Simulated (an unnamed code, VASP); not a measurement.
## Fe3Co in VASP and in the unnamed code

```
CELL_PARAMETERS angstrom
4.02358 0.00000 0.00000
0.00000 4.02358 0.00000
0.00000 0.00000 2.82771
ATOMIC_POSITIONS crystal
Fe 0.50000 0.50000 0.00000
Fe 0.50000 0.00000 0.50000
Fe 0.00000 0.50000 0.50000
Co 0.00000 0.00000 0.00000
```

Alike in both runs: task single point; functional PBEsol; k mesh 10 × 10 × 14; occupations fermi-dirac, width 0.3 eV; collinear spin.

|  | VASP | unnamed code |
| --- | --- | --- |
| version | VASP 6.6.1 | unnamed code |
| potentials or method | VASP PAW PBE potentials, release 64 (Fe, Co) | scalar-relativistic, plane waves, PAW |
| plane-wave cutoff (eV) | 600 | 420 |
| valence electrons in the cell | 33 | 65 |

The unnamed code gave:

| Item | Value |
| --- | --- |
| gap on the k mesh at the Fermi level (eV) | none |
| pressure (GPa) | -9.3 |
| traceless stress, the component that is largest in VASP (GPa) | 0.24 |
| net moment per atom (μB) | 2.09 |
| size of the moment on the site where the two differ most (μB) | 1.60 |

Estimate VASP's values.

gap on the k mesh at the Fermi level (eV): none; pressure (GPa): -9.4; traceless stress, the component that is largest in VASP (GPa): 0.25; net moment per atom (μB): 2.09; size of the moment on the site where the two differ most (μB): 1.53.

VASP's potentials were made for PBE, not for PBEsol. Site moments also hang on the region over which each program counts them. A gap of «none» marks a metal or a gap that the smearing closes. With one functional, cell and mesh, what is left measures potentials, basis and numerics. VASP's potentials hold 33 valence electrons a cell and the unnamed code's 65, so a difference there can come from the potentials and not from the codes.

Run times:

|  | VASP | unnamed code |
| --- | --- | --- |
| wall time | not given | 79 s |
| run on | 1 core | 1 thread |
| processor | virtual AMD Turin | virtual AMD Turin (Zen 5) |
| launch command | `mpirun -np 1 vasp_std > vasp.out` | `dft run input.yaml --threads 1 --pin off --max-ram 2560MiB --backend cpu --events-out ev --progress --plain --runs-dir out` |

Each run was timed once on a host shared with other jobs, which can slow it. A run may also have computed things that aren't shown. The unnamed code was a development build. These times show the scale of the cost.
